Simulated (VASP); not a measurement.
The system is PbS.

```
CELL_PARAMETERS angstrom
0.00000 2.98724 2.98724
2.98724 0.00000 2.98724
2.98724 2.98724 0.00000
ATOMIC_POSITIONS crystal
Pb 0.00000 0.00000 0.00000
S 0.50000 0.50000 0.50000
```

Base run:

* Program: VASP 6.6.1
* Functional: r2SCAN
* Potentials or basis: VASP PAW PBE potentials, release 64 (Pb_d, S)
* Cutoff: 550 eV
* k mesh: 8 × 8 × 8
* Occupations: gaussian, width 0.01 eV
* Spin: no spin polarisation

Its results: band gap on the k mesh 0.70 eV; pressure 0.0 GPa.

**Question.** The run is repeated on the same cell with these changes: functional from r2SCAN to PBE; cutoff from 550 eV to 500 eV. What comes out?

**Answer.** Band gap on the k mesh 0.44 eV; pressure 0.9 GPa.

Caveats: spin-orbit coupling is left out, which moves the levels of the heavy elements; the PAW data sets were made with another functional, which shifts forces and pressure a little (at least some runs).

A k mesh can miss the band edges.

Wall time of the runs with 2 atoms in the input: PBE single point, 21 s; r2SCAN single point, 75 s. They ran on one MPI rank of Intel Xeon 8259CL. Launch command: `mpirun -np 1 vasp_std > vasp.out`. This isn't a like-for-like benchmark. The hosts were shared with other jobs.
